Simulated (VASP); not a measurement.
Input of a VASP 6.6.1 run:

File INCAR:

```
SYSTEM = Te2Mo
ALGO     = Normal         ! electronic algorithm
DIPOL    = 0.5 0.5 0.256
EDIFF    = 1E-6           ! SCF threshold, eV
ENCUT    = 400            ! plane-wave cutoff, eV
GGA      = PE             ! functional
GGA_COMPAT= .False.      
IDIPOL   = 3            
ISIF     = 2              ! what is computed and relaxed
ISMEAR   = 0              ! smearing method
IVDW     = 12             ! dispersion correction
LASPH    = .True.         ! aspherical terms in the spheres
LCHARG   = .False.        ! write CHGCAR
LDIPOL   = .True.       
LREAL    = .False.        ! projectors in reciprocal space
LWAVE    = .False.        ! write WAVECAR
NBANDS   = 20             ! bands
NELM     = 120            ! most SCF steps
NELMDL   = -8           
PREC     = Accurate       ! precision mode
SIGMA    = 0.1            ! smearing width, eV
```

Contents of KPOINTS:

```
k-points
0
Gamma
  12 12 1
  0 0 0
```

POSCAR

```
Te2Mo
1.0
    3.4771333111      0.0000000000      0.0000000000
   -1.7385666555      3.0112857798      0.0000000000
    0.0000000000      0.0000000000     24.9035121536
Mo Te
1 2
Direct
    0.0000000000      0.0000000000      0.2560945342
    0.3333333333      0.6666666667      0.3314916642
    0.6666666667      0.3333333333      0.1806974041
```

Potentials or basis: VASP PAW PBE potentials, release 64 (Mo_sv, Te).

Launch:

```bash
$ cat potpaw_PBE.64/Mo_sv/POTCAR potpaw_PBE.64/Te/POTCAR > POTCAR
$ mpirun -np 1 vasp_std > vasp.out
```

(1) Estimate the dispersion energy per atom.

(2) Predict the band gap on the k mesh.

(3) Estimate the largest force.

## Answers

(1) -0.402 eV.

(2) zero (bands 13 and 14 overlap by 0.11 eV).

(3) 0.159 eV/Å.

Caveat: spin-orbit coupling is left out, which moves the levels of the heavy elements.

Timing: the PBE+D3(BJ) single point behind this (3 atoms in its input) took 3.9 min on one MPI rank of Intel Xeon 8481C. The host was shared with other jobs, which can slow a run.
